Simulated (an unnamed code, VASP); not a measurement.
**One calculation of Ag, two programs**

The input INCAR:

```
SYSTEM = Ag
ALGO = Normal
EDIFF = 1E-6
ENCUT = 520
GGA = CA
ISIF = 2
ISMEAR = 0
LASPH = .TRUE.
LCHARG = .FALSE.
LREAL = .FALSE.
LWAVE = .FALSE.
NBANDS = 12
NELM = 80
PREC = Accurate
SIGMA = 0.3
```

File KPOINTS:

```
k-points
0
G
  13 13 13
  0 0 0
```

Contents of POSCAR:

```
Ag
1.0
    0.0000000000      1.9996579419      1.9996579419
    1.9996579419      0.0000000000      1.9996579419
    1.9996579419      1.9996579419      0.0000000000
Ag
1
Direct
    0.0000000000      0.0000000000      0.0000000000
```

Input for the unnamed code:

```yaml
crystal:
  lattice:
    - [0.0, 1.9996579419, 1.9996579419]
    - [1.9996579419, 0.0, 1.9996579419]
    - [1.9996579419, 1.9996579419, 0.0]
  atoms:
    - { symbol: Ag, position: [0.0, 0.0, 0.0] }
hamiltonian:
  xc: lda
  pseudopotentials:
    kind: paw
    paw:
      Ag: "pseudopotentials/Ag.paw"
basis:
  ecutwfc: 420
  fft_grid_basis: typed
kpoints:
  mp_grid: { grid: [13, 13, 13], shift: [0, 0, 0] }
magnetization:
  spin_polarized: false
scf:
  occupations: { method: gaussian, width: 0.3 }
  lower_state_search: "off"
output:
  stress: true
  write_density: true
  write_potential: true
  elf: true
  volumetric_format: npy
```

Alike in both runs: task single point; functional LDA; k mesh 13 × 13 × 13; occupations gaussian, width 0.3 eV; no spin polarisation.

|  | VASP | unnamed code |
| --- | --- | --- |
| version | VASP 6.6.1 | unnamed code |
| potentials or method | VASP PAW LDA potentials, release 64 (Ag), cutoff 520 eV | plane waves (420 eV) with PAW, scalar-relativistic |
| valence electrons in the cell | 11 | 19 |

|  | VASP | unnamed code | unnamed code less VASP |
| --- | --- | --- | --- |
| pressure (GPa) | 0.2 | 0.0 | -0.15 |

LDA's correlation is that of Perdew and Zunger in VASP and of Perdew and Wang (1992) in the unnamed code. VASP's potentials hold 11 valence electrons a cell and the unnamed code's 19, so a difference there can come from the potentials and not from the codes.

Time and hardware:

|  | unnamed code | VASP |
| --- | --- | --- |
| wall time | 0.76 s | not given |
| run on | 2 threads | 1 core |
| processor | Intel Xeon 6975P-C (Granite Rapids) | AMD EPYC 7R13 (Zen 3) |
| launch command | `dft run input.yaml --threads 2 --pin off --max-ram 5120MiB --backend cpu --events-out ev --progress --plain --runs-dir out` | `mpirun -np 1 vasp_std > vasp.out` |

Each time is that of a single run on a host shared with other jobs, which can slow it. A time includes anything else that the run computed. The unnamed code was a development build.
